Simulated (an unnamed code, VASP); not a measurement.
**Be2CdO3 in VASP and in the unnamed code**

```
CELL_PARAMETERS angstrom
2.92295 0.00000 0.00000
0.00000 2.92295 0.00000
0.00000 0.00000 8.42355
ATOMIC_POSITIONS crystal
Be 0.00000 0.50000 0.58153
Be 0.50000 0.00000 0.41847
Cd 0.00000 0.00000 0.00000
O 0.00000 0.50000 0.39522
O 0.50000 0.00000 0.60478
O 0.50000 0.50000 0.00000
```

Change from the starting cell: species swapped into the Ti2CuSb3 type (P-4m2, No. 115).

Alike in both runs: functional PBE; k mesh 4 × 4 × 2; occupations gaussian, width 0.15 eV; no spin polarisation.

The unnamed code relaxed the structure, and its values are those at the end. VASP's run is a single point on that final structure, the one shown.

```csv
,VASP,unnamed code
version,VASP 6.6.1,unnamed code
potentials or method,"VASP PAW PBE potentials, release 64 (Be, Cd_sv_GW, O)","scalar-relativistic, plane waves, PAW"
plane-wave cutoff (eV),700,420
valence electrons in the cell,42,42
```

The unnamed code gave:

```
gap on the k mesh at the Fermi level (eV) : none
pressure (GPa)                            : 0.3
rms of the force components (eV/Å)        : 0.003
```

Q: What did VASP give for the same quantities?

A: gap on the k mesh at the Fermi level (eV): none; pressure (GPa): 0.3; rms of the force components (eV/Å): 0.026.

A gap of «none» marks a metal or a gap that the smearing closes. The functional is the same, so the differences come from potentials, cutoffs and numerics.

The k mesh is coarse, so the values compare programs but aren't converged.

How long it took:

|  | VASP | unnamed code |
| --- | --- | --- |
| wall time | not given | 40 s |
| run on | 1 core | 1 thread |
| processor | Intel Xeon Platinum 8259CL (Skylake/Cascade Lake) | Intel Xeon Platinum 8259CL (Skylake/Cascade Lake) |
| launch command | `mpirun -np 1 vasp_std > vasp.out` | `dft run input.yaml --threads 1 --pin off --max-ram 2560MiB --backend cpu --events-out ev --progress --plain --runs-dir out` |

Each time is that of a single run on a host shared with other jobs, which can slow it. The unnamed code's time covers its whole relaxation, of 16 steps. The unnamed code was a development build. These times show the scale of the cost.
